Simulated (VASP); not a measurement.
# WS2 in VASP: relaxation of the atoms with PBE+D3(BJ)

Aim: the relaxation of the atoms of WS2 with PBE+D3(BJ).

Everything below comes from runs of VASP 6.6.1. Logs are shortened: lines on timing, memory, paths and dates and some standing lists are left out, and cuts for length are marked.

### Step 1. The cell of the first run

The cell holds a slab with vacuum, 6 atoms: a = 3.184 Å, b = 3.184 Å, c = 38.070 Å, α = 90.00°, β = 90.00°, γ = 120.00°.

### Step 2. Relaxation of the atoms, PBE+D3(BJ)

File INCAR:

```
PREC = Accurate
ENCUT = 450
EDIFF = 1E-7
ISMEAR = 0
SIGMA = 0.05
LREAL = F
LASPH = T
NELM = 120
ALGO = Normal
ISIF = 2
LWAVE = F
LCHARG = F
LDIPOL = T
IDIPOL = 3
DIPOL = 0.5 0.5 0.500
GGA = PE
IVDW = 12
IBRION = 2
NSW = 60
EDIFFG = -0.04
GGA_COMPAT = F
NELMIN = 4
NELMDL = -8
```

File KPOINTS:

```
Automatic mesh
0
Gamma
  9 9 1
```

File POSCAR:

```
WS2
1.0
    3.1835163600      0.0000000000      0.0000000000
   -1.5917581800      2.7570060400      0.0000000000
    0.0000000000      0.0000000000     38.0695018864
S W
4 2
Direct
    0.6666666700      0.3333333400      0.2364097126
    0.6666666700      0.3333333400      0.3183368118
    0.6666666700      0.3333333400      0.6816631882
    0.6666666700      0.3333333400      0.7635902874
    0.3333333300      0.6666666600      0.2773732622
    0.3333333300      0.6666666600      0.7226267378
```

Potentials or basis: VASP PAW PBE potentials, release 64 (S, W_sv).

Run with:

```sh
> cat potpaw_PBE.64/S/POTCAR potpaw_PBE.64/W_sv/POTCAR > POTCAR
> mpirun -np 1 vasp_std > vasp.out
```

OUTCAR:

```text
PREC = Accurate
   ENCUT = 450
   EDIFF = 1E-7
   ISMEAR = 0
   LREAL = F
   LASPH = T
   NELM = 120
   ISIF = 2
   GGA = PE
   IVDW = 12
   IBRION = 2
   NSW = 60
   EDIFFG = -0.04
   NELMIN = 4
   NELMDL = -8
 IVDW          = 12

 ion  position               nearest neighbor table
   1  0.667  0.333  0.236-   5 2.41   5 2.41   5 2.41
   2  0.667  0.333  0.318-   5 2.41   5 2.41   5 2.41
   3  0.667  0.333  0.682-   6 2.41   6 2.41   6 2.41
   4  0.667  0.333  0.764-   6 2.41   6 2.41   6 2.41
   5  0.333  0.667  0.277-   1 2.41   2 2.41   1 2.41   2 2.41   1 2.41   2 2.41
   6  0.333  0.667  0.723-   3 2.41   4 2.41   3 2.41   4 2.41   3 2.41   4 2.41

  LATTYP: Found a hexagonal cell.
 ALAT       =     3.1835163600
 C/A-ratio  =    11.9583182812

  Lattice vectors:

 A1 = (   3.1835163600,   0.0000000000,   0.0000000000)
 A2 = (  -1.5917581800,   2.7570060400,   0.0000000000)
 A3 = (   0.0000000000,   0.0000000000,  38.0695018864)

Analysis of symmetry for initial positions (statically):
=====================================================================
 Subroutine PRICEL returns:
 Original cell was already a primitive cell.

 Routine SETGRP: Setting up the symmetry group for a
 hexagonal supercell.

 Subroutine GETGRP returns: Found 12 space group operations
 (whereof 12 operations were pure point group operations)
 out of a pool of 24 trial point group operations.

The static configuration has the point symmetry D_3h.

Analysis of symmetry for dynamics (positions and initial velocities):
=====================================================================
 Subroutine PRICEL returns:
 Original cell was already a primitive cell.

 Routine SETGRP: Setting up the symmetry group for a
 hexagonal supercell.

 Subroutine GETGRP returns: Found 12 space group operations
 (whereof 12 operations were pure point group operations)
 out of a pool of 24 trial point group operations.

The dynamic configuration has the point symmetry D_3h.

 Subroutine INISYM returns: Found 12 space group operations
 (whereof 12 operations are pure point group operations),
 and found     1 'primitive' translations

----------------------------------------------------------------------------------------

                                     Primitive cell

  volume of cell :     334.1350

  direct lattice vectors                    reciprocal lattice vectors
     3.183516360  0.000000000  0.000000000     0.314118065  0.181356150  0.000000000
    -1.591758180  2.757006040  0.000000000     0.000000000  0.362712299  0.000000000
     0.000000000  0.000000000 38.069501886     0.000000000  0.000000000  0.026267746

  length of vectors
     3.183516360  3.183516359 38.069501886     0.362712299  0.362712299  0.026267746

  position of ions in fractional coordinates (direct lattice)
     0.666666670  0.333333340  0.236409713
     0.666666670  0.333333340  0.318336812
     0.666666670  0.333333340  0.681663188
     0.666666670  0.333333340  0.763590287
     0.333333330  0.666666660  0.277373262
     0.333333330  0.666666660  0.722626738

  ion indices of the primitive-cell ions
   primitive index   ion index
                 1           1
                 2           2
                 3           3
                 4           4
                 5           5
                 6           6

----------------------------------------------------------------------------------------

 KPOINTS: Automatic mesh

Automatic generation of k-mesh.
 Grid dimensions read from file:
 generate k-points for:    9    9    1

 Generating k-lattice:

  Cartesian coordinates                     Fractional coordinates (reciprocal lattice)
     0.034902007  0.020150683  0.000000000     0.111111111 -0.000000000  0.000000000
     0.000000000  0.040301367  0.000000000     0.000000000  0.111111111  0.000000000
     0.000000000  0.000000000  0.026267746     0.000000000  0.000000000  1.000000000

  Length of vectors
     0.040301367  0.040301367  0.026267746

  Shift w.r.t. Gamma in fractional coordinates (k-lattice)
     0.000000000  0.000000000  0.000000000

 Subroutine IBZKPT returns following result:
 ===========================================

[... 19 lines left out ...]
   dimension x,y,z NGX =    24 NGY =   24 NGZ =  270
   dimension x,y,z NGXF=    48 NGYF=   48 NGZF=  540
   ions per type =               4   2
   NGX,Y,Z   is equivalent  to a cutoff of  12.53, 12.53, 11.79 a.u.
   NGXF,Y,Z  is equivalent  to a cutoff of  25.07, 25.07, 23.58 a.u.
 SYSTEM =  unknown system
   PREC   = accura    normal or accurate (medium, high low for compatibility)
   ISTART =      0    job   : 0-new  1-cont  2-samecut
   ICHARG =      2    charge: 1-file 2-atom 10-const
   ISPIN  =      1    spin polarized calculation?
   LNONCOLLINEAR =      F non collinear calculations
   LSORBIT =      F    spin-orbit coupling
   LASPH  =      T    aspherical Exc in radial PAW
   ENCUT  =  450.0 eV  33.07 Ry    5.75 a.u.   5.51  5.51 65.85*2*pi/ulx,y,z
   NELM   =    120;   NELMIN=  4; NELMDL= -8     # of ELM steps
   EDIFF  = 0.1E-06   stopping-criterion for ELM
   LREAL  =      F    real-space projection
   EDIFFG = -.4E-01   stopping-criterion for IOM
   NSW    =     60    number of steps for IOM
   IBRION =      2    ionic relax: 0-MD 1-quasi-New 2-CG
   NFREE  =      1    steps in history (QN), initial steepest desc. (CG)
   ISIF   =      2    stress and relaxation
   ISYM   =      2    0-nonsym 1-usesym 2-fastsym
   POTIM  = 0.5000    time-step for ionic-motion
   TEBEG  =    0.0;   TEEND  =   0.0 temperature during run
   PSTRESS=    0.0 pullay stress
   NELECT =      52.0000    total number of electrons
   NUPDOWN=      -1.0000    fix difference up-down
   EMIN   =  10.00;   EMAX   =-10.00  energy-range for DOS
   EFERMI =   0.00;   METHOD = LEGACY
   ISMEAR =     0;   SIGMA  =   0.05  broadening in eV -4-tet -1-fermi 0-gaus
   EFERMI_NEDOS =   21; number of points for ismear=-14 and -15
   IALGO  =     38    algorithm
   IMIX   =      4    mixing-type and parameters
     AMIX     =   0.40;   BMIX     =  1.00
     AMIX_MAG =   1.60;   BMIX_MAG =  1.00
  volume/ion in A,a.u.               =      55.69       375.81
  Fermi-wavevector in a.u.,A,eV,Ry     =   0.880580  1.664054 10.550235  0.775420
  Thomas-Fermi vector in A             =   2.000959
   LORBIT       =      0    0 simple, 1 ext, 2 COOP (PROOUT), +10 PAW based schemes
   GGA     = PE    functional components
   LHFCALC =     F    Hartree Fock is set to
   AEXX    =    0.0000 exact exchange contribution
   IVDW    =    12    specifies the selected vdW correction
   LEPSILON=     F    determine dielectric tensor
   LRPA    =     F    only Hartree local field effects (RPA)
 conjugate gradient relaxation of ions
 non-spin polarized calculation
 Gauss-broadening in eV      SIGMA  =   0.05
  energy-cutoff  :      450.00
  volume of cell :      334.14
 maximum number of plane-waves:      7379
 NGX is ok and might be reduce to    24
   NGX = 11   NGY = 11   NGZ =131

--------------------------------------- Ionic step        1  -------------------------------------------

 number of electron      52.0000001 magnetization

 Free energy of the ion-electron system (eV)
  ---------------------------------------------------
  ext. energy  EPLUGINS =         0.00000000
  ---------------------------------------------------
  free energy    TOTEN  =       -47.34023769 eV

  energy without entropy =      -47.34023769  energy(sigma->0) =      -47.34023769

------------------------ aborting loop because EDIFF is reached ----------------------------------------

 Edisp (eV)   -1.83997

 E8    (eV) :    -0.8265

  FORCE on cell =-STRESS in cart. coord.  units (eV):
  Direction    XX          YY          ZZ          XY          YZ          ZX
  --------------------------------------------------------------------------------------
  -------------------------------------------------------------------------------------
  Total      -1.14720    -1.14720     0.95289     0.00000    -0.00000     0.00000
  in kB      -5.50084    -5.50084     4.56911     0.00000    -0.00000     0.00000
  external pressure =       -2.14 kB  Pullay stress =        0.00 kB

 VOLUME and BASIS-vectors are now :
 -----------------------------------------------------------------------------
  energy-cutoff  :      450.00
  volume of cell :      334.14
      direct lattice vectors                 reciprocal lattice vectors
     3.183516360  0.000000000  0.000000000     0.314118065  0.181356150  0.000000000
    -1.591758180  2.757006040  0.000000000     0.000000000  0.362712299  0.000000000
     0.000000000  0.000000000 38.069501886     0.000000000  0.000000000  0.026267746

 POSITION                                       TOTAL-FORCE (eV/Angst)
 -----------------------------------------------------------------------------------
      1.59176      0.91900      9.00000         0.000000     -0.000000     -0.164677
      1.59176      0.91900     12.11892         0.000000     -0.000000      0.165411
      1.59176      0.91900     25.95058         0.000000     -0.000000     -0.165411
      1.59176      0.91900     29.06950         0.000000     -0.000000      0.164677
      0.00000      1.83800     10.55946        -0.000000     -0.000000     -0.000147
      0.00000      1.83800     27.51004        -0.000000      0.000000      0.000147
 -----------------------------------------------------------------------------------
    total drift:                               -0.000000      0.000004      0.000000

  FREE ENERGIE OF THE ION-ELECTRON SYSTEM (eV)
  ---------------------------------------------------
  free  energy   TOTEN  =       -49.1802089655 eV

  energy  without entropy=      -49.1802089655  energy(sigma->0) =      -49.18020897

--------------------------------------- Ionic step        2  -------------------------------------------

 number of electron      51.9999999 magnetization

 dipolmoment           0.000000      0.000000      0.000000 electrons x Angstroem

 Free energy of the ion-electron system (eV)
  ---------------------------------------------------
  ext. energy  EPLUGINS =         0.00000000
  ---------------------------------------------------
  free energy    TOTEN  =       -47.34607448 eV

  energy without entropy =      -47.34607448  energy(sigma->0) =      -47.34607448

 E-fermi :  -1.2983     XC(G=0):  -4.0635

 val. band max:       -1.6966392470   @ k =   0.3333   0.3333   0.0000
 cond. band min:       0.1203127787   @ k =   0.3333   0.3333   0.0000
 fundamental gap:      1.8169520257
 Fermi energy:        -1.2983478460

 k-point     1 :       0.0000    0.0000    0.0000
  band No.  band energies     occupation
      1     -75.7260      2.00000
      2     -75.7260      2.00000
      3     -39.9592      2.00000
      4     -39.9592      2.00000
      5     -39.8118      2.00000
      6     -39.8118      2.00000
[... 397 lines left out ...]
     30       1.6598      0.00000
     31       2.3480      0.00000

------------------------ aborting loop because EDIFF is reached ----------------------------------------

 vacuum level on the upper side and lower side of the slab       (xc-potential included)        -0.011        -0.011

 Edisp (eV)   -1.83683

 E8    (eV) :    -0.8251

  FORCE on cell =-STRESS in cart. coord.  units (eV):
  Direction    XX          YY          ZZ          XY          YZ          ZX
  --------------------------------------------------------------------------------------
  -------------------------------------------------------------------------------------
  Total      -1.50275    -1.50275    -0.03559     0.00000     0.00000     0.00000
  in kB      -7.20569    -7.20569    -0.17067     0.00000     0.00000     0.00000
  external pressure =       -4.86 kB  Pullay stress =        0.00 kB

 VOLUME and BASIS-vectors are now :
 -----------------------------------------------------------------------------
  energy-cutoff  :      450.00
  volume of cell :      334.14
      direct lattice vectors                 reciprocal lattice vectors
     3.183516360  0.000000000  0.000000000     0.314118065  0.181356150  0.000000000
    -1.591758180  2.757006040  0.000000000     0.000000000  0.362712299  0.000000000
     0.000000000  0.000000000 38.069501886     0.000000000  0.000000000  0.026267746

 POSITION                                       TOTAL-FORCE (eV/Angst)
 -----------------------------------------------------------------------------------
      1.59176      0.91900      8.99206         0.000000      0.000000     -0.006119
      1.59176      0.91900     12.12690        -0.000000     -0.000000      0.005673
      1.59176      0.91900     25.94260         0.000000     -0.000000     -0.005673
      1.59176      0.91900     29.07745        -0.000000      0.000000      0.006119
      0.00000      1.83800     10.55945        -0.000000      0.000000      0.000650
      0.00000      1.83800     27.51005         0.000000     -0.000000     -0.000650
 -----------------------------------------------------------------------------------
    total drift:                               -0.000000      0.000004      0.000000

  FREE ENERGIE OF THE ION-ELECTRON SYSTEM (eV)
  ---------------------------------------------------
  free  energy   TOTEN  =       -49.1829025233 eV

  energy  without entropy=      -49.1829025233  energy(sigma->0) =      -49.18290252

 reached required accuracy - stopping structural energy minimisation

 vacuum level on the upper side and lower side of the slab         3.983         3.983
```

Wall time 4.7 min (1 thread of Intel Xeon Platinum 8259CL at 2.50GHz (Skylake/Cascade Lake), shared host); peak memory 0.45 GiB.

What came out:

```
Free energy                  : -49.1829 eV
Energy gained by relaxing    : 0.4 meV/atom
Ionic steps                  : 2
Largest force after relaxing : 0.006 eV/Å
Band gap on the k mesh       : 1.82 eV
Dispersion energy per atom   : -0.306 eV
```

Forces in eV/Å, atoms in the order of the input:
```
S    0.000  0.000 -0.006
S    0.000  0.000  0.006
S    0.000  0.000 -0.006
S    0.000  0.000  0.006
W    0.000  0.000  0.001
W    0.000  0.000 -0.001
```

The path:
```
step  energy change (eV)  largest force (eV/Å)  pressure (GPa)
   1              0.0000                0.1654           -0.21
   2             -0.0027                0.0061           -0.49
```

Final structure:
```
S W
1.0
     3.18352    0.00000    0.00000
    -1.59176    2.75701    0.00000
     0.00000    0.00000   38.06950
S W
4 2
Cartesian
  1.5918 0.9190 8.9921
  1.5918 0.9190 12.1269
  1.5918 0.9190 25.9426
  1.5918 0.9190 29.0774
  0.0000 1.8380 10.5595
  0.0000 1.8380 27.5100
```

Caveat: spin-orbit coupling is left out, which moves the levels of the heavy elements.
